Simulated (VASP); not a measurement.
Write the native input for VASP 6.6.1 that does the following.

```
Task                   : single point
Functional             : PBE
Potentials or basis    : VASP PAW PBE potentials, release 64 (Cu)
Cutoff                 : 520 eV
k mesh                 : 35 × 35 × 35
Occupations            : fermi-dirac, width 0.0612256 eV
Spin                   : no spin polarisation
Dipole correction      : no
Further INCAR settings : ALGO = Normal; EDIFF = 1e-06; NBANDS = 18
```

The structure of Cu lies in POSCAR:

```
Cu
1.0
    0.0000000000      2.6587736729      2.6587736729
    2.6587736729      0.0000000000      2.6587736729
    2.6587736729      2.6587736729      0.0000000000
Cu
2
Direct
    0.0000000000      0.0000000000      0.0000000000
    0.2500000000      0.2500000000      0.2500000000
```

This isn't the form of Cu at room conditions, which is fcc.

These files were run (other wordings do the same):

INCAR

```
SYSTEM = Cu
ALGO = Normal ; EDIFF = 1E-6
ENCUT = 520 ; GGA = PE
ISIF = 2 ; ISMEAR = -1
LASPH = .TRUE. ; LCHARG = .FALSE.
LREAL = .FALSE. ; LWAVE = .FALSE.
NBANDS = 18 ; NELM = 80
PREC = Accurate ; SIGMA = 0.06122561905347299
```

KPOINTS

```
k-points
0
G
  35 35 35
  0 0 0
```

Potentials or basis: VASP PAW PBE potentials, release 64 (Cu).

The run is started by

```bash
$ cat potpaw_PBE.64/Cu/POTCAR > POTCAR
$ mpirun -np 1 vasp_std > vasp.out
```

Results of the run:

```json
{"Pressure": "1.1 GPa", "Band gap on the k mesh": "zero (bands 11 and 12 overlap by 0.89 eV)"}
```

Run time: 6.7 min on 1 thread of Intel(R) Xeon(R) Platinum 8488C (Sapphire Rapids) (shared host), peak memory 0.67 GiB.
